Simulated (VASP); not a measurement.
Set up this calculation in VASP 6.6.1, as the native input.

| Quantity | Value |
| --- | --- |
| Task | relaxation of cell and atoms |
| Functional | PBEsol |
| Potentials or basis | VASP PAW PBE potentials, release 64 (Sn_d, Te) |
| Cutoff | 500 eV |
| k mesh | 6 × 6 × 6 |
| Occupations | fermi-dirac, width 0.1 eV |
| Spin | no spin polarisation |
| Target pressure | 20 GPa |
| Dipole correction | no |
| Further INCAR settings | ALGO = Normal; EDIFF = 1e-07; IBRION = 2; EDIFFG = -0.02; NSW = 80; ISIF = 3 |

The structure of SnTe lies in POSCAR:

```
SnTe
1.0
    0.0000000000      3.6111460000      3.6111460000
    3.6111460000      0.0000000000      3.6111460000
    3.6111460000      3.6111460000      0.0000000000
Sn Te
1 1
Direct
    0.0000000000      0.0000000000      0.0000000000
    0.7500000000      0.7500000000      0.7500000000
```

The input as run:

INCAR

```
  PREC = Accurate
  ENCUT = 500
  EDIFF = 1E-7
  ISMEAR = -1
  SIGMA = 0.1
  LREAL = False
  LASPH = True
  NELM = 120
  ALGO = Normal
  ISIF = 3
  LWAVE = False
  LCHARG = False
  GGA = PS
  IBRION = 2
  NSW = 80
  EDIFFG = -0.02
  PSTRESS = 200.0
  GGA_COMPAT = False
  NELMIN = 4
```

KPOINTS

```
regular mesh
0
Gamma
  6 6 6
```

Potentials or basis: VASP PAW PBE potentials, release 64 (Sn_d, Te).

Run with:

```console
$ cat potpaw_PBE.64/Sn_d/POTCAR potpaw_PBE.64/Te/POTCAR > POTCAR
$ mpirun -np 1 vasp_std > vasp.out
```

Results of the run:

The relaxed volume is 30.69 Å³/atom, the relaxed cell is a = 4.428 Å, b = 4.428 Å, c = 4.428 Å, α = 60.00°, β = 60.00°, γ = 60.00° and the space group after relaxing (to 0.1 Å) is F-43m (No. 216). The energy change on relaxing (the run minimises the enthalpy) is +619.9 meV/atom. The ionic steps are 5, the pressure after relaxing is 20.1 GPa and the band gap on the k mesh is zero (bands 10 and 11 overlap by 1.11 eV).

Caveat: the cell is relaxed towards a set pressure, so the run minimises the enthalpy, not the energy; the volume moved by over 15 % at a fixed basis, so the end points are rough; the PAW data sets were made with another functional, which shifts forces and pressure a little; spin-orbit coupling is left out, which moves the levels of the heavy elements.

Run time: 2.5 min on 1 thread of Intel Xeon 8481C, on a shared host, peak memory 0.27 GiB.
